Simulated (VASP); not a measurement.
Input of a VASP 6.6.1 run:

File INCAR:

```
  ALGO = Normal
  EDIFF = 1E-6
  ENCUT = 600
  GGA_COMPAT = F
  ISIF = 2
  ISMEAR = -1
  LASPH = T
  LCHARG = F
  LREAL = F
  LWAVE = F
  NBANDS = 15
  NELM = 120
  PREC = Accurate
  SIGMA = 0.05
```

Contents of KPOINTS:

```
k-points
0
Gamma
  12 12 12
```

Contents of POSCAR:

```
TiC
1.0
    0.0000000000      2.1593000000      2.1593000000
    2.1593000000      0.0000000000      2.1593000000
    2.1593000000      2.1593000000      0.0000000000
Ti C
1 1
Direct
    0.0000000000      0.0000000000      0.0000000000
    0.5000000000      0.5000000000      0.5000000000
```

Potentials or basis: VASP PAW LDA potentials, release 64 (Ti_sv, C).

The run is started by

```console
$ cat potpaw_LDA.64/Ti_sv/POTCAR potpaw_LDA.64/C/POTCAR > POTCAR
$ mpirun -np 1 vasp_std > vasp.out
```

Question: Estimate the pressure.

Answer: -10.0 GPa.

Question: Estimate the band gap on the k mesh.

Answer: Zero (bands 8 and 9 overlap by 1.04 eV).

Caveat: the cell stands under tension.

The LDA single point behind this (2 atoms in its input) needed 18 s of wall time on one MPI rank of Intel Xeon 8481C. The host was shared, so the time is rough.
